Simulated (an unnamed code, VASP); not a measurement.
# Two plane-wave programs on Ga2Sb2CO

INCAR

```
  PREC = Accurate
  ENCUT = 520
  EDIFF = 1E-6
  ISMEAR = 0
  SIGMA = 0.1
  LREAL = False
  LASPH = True
  NELM = 120
  ALGO = Normal
  ISIF = 2
  LWAVE = False
  LCHARG = False
  LDIPOL = True
  IDIPOL = 3
  DIPOL = 0.5 0.5 0.348
  GGA = PE
  IVDW = 12
  NBANDS = 42
  GGA_COMPAT = False
  NELMDL = -8
```

The input KPOINTS:

```
regular mesh
0
Gamma
  6 6 1
```

Contents of POSCAR:

```
Ga2Sb2CO
1.0
    4.3343814647      0.0000000000      0.0000000000
   -2.1671907324      3.7536844581      0.0000000000
    0.0000000000      0.0000000000     23.6197422994
Sb Ga O C
2 2 1 1
Direct
    0.0000000000      0.0000000000      0.1693498578
    0.3333333333      0.6666666667      0.3259656336
    0.3333333333      0.6666666667      0.2068080104
    0.6666666667      0.3333333333      0.3585874135
    0.6666666667      1.0000000000      0.4898335533
    0.6666666667      1.0000000000      0.5385216375
```

Input for the unnamed code:

```yaml
crystal:
  lattice:
    - [4.3343814647, 0.0, 0.0]
    - [-2.1671907324, 3.7536844581, 0.0]
    - [0.0, 0.0, 23.6197422994]
  atoms:
    - { symbol: Sb, position: [0.0, 0.0, 0.1693498578] }
    - { symbol: Ga, position: [0.3333333333, 0.6666666667, 0.2068080104] }
    - { symbol: Sb, position: [0.3333333333, 0.6666666667, 0.3259656336] }
    - { symbol: Ga, position: [0.6666666667, 0.3333333333, 0.3585874135] }
    - { symbol: O, position: [0.6666666667, 1.0, 0.4898335533] }
    - { symbol: C, position: [0.6666666667, 1.0, 0.5385216375] }
basis:
  ecutwfc: 420
kpoints:
  mp_grid: { grid: [6, 6, 1] }
hamiltonian:
  xc: pbe
  pseudopotentials: { kind: paw, paw: { folder: soft_1 } }
  dispersion: d3bj
scf:
  occupations: { method: gaussian, width: 0.1 }
output:
  forces: true
  eigenvalues: true
efield:
  axis: 3
  dipole_correction: true
  ramp_width: 0.04
```

Alike in both runs: task single point; functional PBE; dispersion D3(BJ); k mesh 6 × 6 × 1; occupations gaussian, width 0.1 eV; no spin polarisation.

```csv
,VASP,unnamed code
version,VASP 6.6.1,unnamed code
potentials or method,"VASP PAW PBE potentials, release 64 (Sb_d_GW, Ga_d, O, C)","scalar-relativistic, plane waves, PAW"
plane-wave cutoff (eV),520,420
valence electrons in the cell,66,66
```

VASP gave:

* gap on the k mesh at the Fermi level (eV): 0.03
* least direct gap on the mesh (eV): 0.14
* rms of the force components (eV/Å): 0.227

Q: What did the unnamed code give for the same quantities?

A: gap on the k mesh at the Fermi level (eV): 0.03; least direct gap on the mesh (eV): 0.14; rms of the force components (eV/Å): 0.496.

One of these differences is far larger than is usual between the two programs; its cause wasn't traced.

Spin-orbit coupling is off throughout. Noted on VASP's run: the standard files for N, O and F lose accuracy on very short bonds.

Cost of the runs:

|  | unnamed code | VASP |
| --- | --- | --- |
| wall time | 35 s | not given |
| run on | 1 thread | 1 core |
| processor | Arm Neoverse V1 | AMD EPYC 7R13 (Zen 3) |
| launch command | `dft run input.yaml --threads 1 --pin off --max-ram 3072MiB --backend cpu --events-out ev --progress --plain --runs-dir out` | `mpirun -np 1 vasp_std > vasp.out` |

Each run was timed once on a shared host, so it is rough. A run may also have computed things that aren't shown. The unnamed code was a development build. These times show the scale of the cost.
